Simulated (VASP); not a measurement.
Set up this calculation in VASP 6.6.1, as the native input.

```yaml
Task: single point
Functional: PBE
Potentials_or_basis: VASP PAW PBE potentials, release 64 (Mg, In_d, N)
Cutoff: 600 eV
k_mesh: 1 × 1 × 2, shifted
Occupations: gaussian, width 0.0022 eV
Spin: no spin polarisation
Dipole_correction: no
Further_INCAR_settings: ALGO = Normal; EDIFF = 1e-06; NBANDS = 27; ISYM = 0
```

The structure of MgIn2N2 lies in POSCAR:

```
MgIn2N2
1.0
    1.9075841777      1.1013442385      8.8774685244
   -1.9075841777      1.1013442385      8.8774685244
    0.0000000000     -2.2026884770      8.8774685244
Mg In N
1 2 2
Direct
    0.0000000000      0.0000000000      0.0000000000
    0.4390066700      0.4390066700      0.4390066700
    0.5609933300      0.5609933300      0.5609933300
    0.2772766700      0.2772766700      0.2772766700
    0.7227233300      0.7227233300      0.7227233300
```

These files were run (other wordings do the same):

INCAR

```
SYSTEM = MgIn2N2
PREC = Accurate ; ENCUT = 600
EDIFF = 1E-6 ; ISMEAR = 0
SIGMA = 0.0022 ; LREAL = .FALSE.
LASPH = .TRUE. ; NELM = 120
ALGO = Normal ; ISIF = 2
LWAVE = .FALSE. ; LCHARG = .FALSE.
GGA = PE ; NBANDS = 27
ISYM = 0 ; GGA_COMPAT = .FALSE.
```

KPOINTS

```
Automatic mesh
0
Gamma
  1 1 2
  0.5 0.5 0.5
```

Potentials or basis: VASP PAW PBE potentials, release 64 (Mg, In_d, N).

Run with:

```bash
$ cat potpaw_PBE.64/Mg/POTCAR potpaw_PBE.64/In_d/POTCAR potpaw_PBE.64/N/POTCAR > POTCAR
$ mpirun -np 1 vasp_std > vasp.out
```

Results of the run:

The pressure is -16.0 GPa and the largest force is 1.291 eV/Å.

Caveat: the k points lie up to 1.68 Å⁻¹ apart, too coarse for converged energies, forces and pressures; forces of over 1 eV/Å act on the atoms, so gaps and moduli don't describe the material at rest.

It took 78 s on 1 thread of Intel Xeon 8481C (shared host), peak memory 0.89 GiB.
